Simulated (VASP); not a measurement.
Li2SbMo3:

```
Li Sb Mo
1.0
     4.80889    0.00000    0.00000
    -2.40444    4.16462    0.00000
     0.00000    0.00000   10.93582
Li Sb Mo
2 1 3
Direct
  0.00000 0.00000 0.25044
  0.00000 0.00000 0.74956
  0.00000 0.00000 0.50000
  0.17223 0.82777 0.00000
  0.17223 0.34446 0.00000
  0.65554 0.82777 0.00000
```

```yaml
Program: VASP 6.6.1
Task: relaxation of cell and atoms
Functional: PBE
Potentials_or_basis: VASP PAW PBE potentials, release 64 (Li_sv, Sb, Mo_sv)
Cutoff: 600 eV
k_mesh: 12 × 12 × 4
Occupations: gaussian, width 0.1 eV
Spin: no spin polarisation
```

At the start: pressure 0.4 GPa; volume 36.50 Å³/atom.

Q: How do energy, volume and symmetry change on relaxing?

A: Over 10 steps the energy falls by 3.9 meV/atom and the volume is 36.70 Å³/atom (+0.5 %); space group P-6m2 (No. 187, to 0.1 Å) before and after.

Step by step:
```
step  energy change (eV)  largest force (eV/Å)  pressure (GPa)  volume (Å³)
   1              0.0000                0.4670            0.36       219.01
   2             -0.0173                0.1015           -0.39       221.59
   3             -0.0174                0.1287           -0.32       221.38
   4             -0.0232                0.0163            0.04       219.73
   5             -0.0232                0.0164            0.03       219.74
   6             -0.0233                0.0148            0.01       219.94
   7             -0.0234                0.0134           -0.01       220.08
   8             -0.0234                0.0103           -0.03       220.37
   9             -0.0234                0.0103           -0.02       220.27
  10             -0.0234                0.0075            0.01       220.18
```

Final structure:
```
CELL_PARAMETERS angstrom
4.81259 0.00000 0.00000
-2.40629 4.16782 0.00000
0.00000 0.00000 10.97705
ATOMIC_POSITIONS crystal
Li 0.00000 0.00000 0.25094
Li 0.00000 0.00000 0.74906
Sb 0.00000 0.00000 0.50000
Mo 0.16822 0.83178 0.00000
Mo 0.16822 0.33645 0.00000
Mo 0.66355 0.83178 0.00000
```

Caveat: the cutoff is under 1.25 times the usual one of these potentials, so pressure, stress and relaxed cells hold a basis-set (Pulay) error.

Timing: the PBE cell relaxation behind this (6 atoms in its input) took 1.8 h of wall time on one MPI rank of Intel Xeon 6975P-C (Granite Rapids). Command: `mpirun -np 1 vasp_std > vasp.out`. The host was shared with other jobs.
